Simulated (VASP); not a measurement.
# Ru: single point with PBEsol

Crystal: Ru.

```
Ru
1.0
    -1.49098    1.49098    1.49098
     1.49098   -1.49098    1.49098
     1.49098    1.49098   -1.49098
Ru
1
Direct
  0.00000 0.00000 0.00000
```

This isn't the form of Ru at room conditions, which is hcp.

```
Program             : VASP 6.6.1
Task                : single point
Functional          : PBEsol
Potentials or basis : VASP PAW PBE potentials, release 64 (Ru_pv)
Cutoff              : 500 eV
k mesh              : 8 × 8 × 8
Occupations         : gaussian, width 0.1 eV
Spin                : no spin polarisation
```

```
Pressure               : 12.0 GPa
Band gap on the k mesh : zero (bands 7 and 8 overlap by 3.44 eV)
```

Levels at points of the mesh, in eV from the Fermi level:
```tsv
k point	band 5	band 6	band 7	band 8	band 9	band 10
(0.00, 0.00, 0.00)	-3.09	-3.09	-3.09	-0.16	-0.16	10.28
(0.50, 0.00, 0.00)	-4.99	-0.16	0.36	1.13	2.61	10.26
(0.50, 0.50, 0.50)	-6.84	1.94	1.94	1.94	9.51	9.51
```

Wall time 5.8 s on 1 thread of Intel Xeon 8481C, on a shared host, peak memory 0.12 GiB.

Caveat: the k points lie up to 0.37 Å⁻¹ apart, too coarse for converged energies and pressures of a metal; the PAW data sets were made with another functional, which shifts forces and pressure a little.
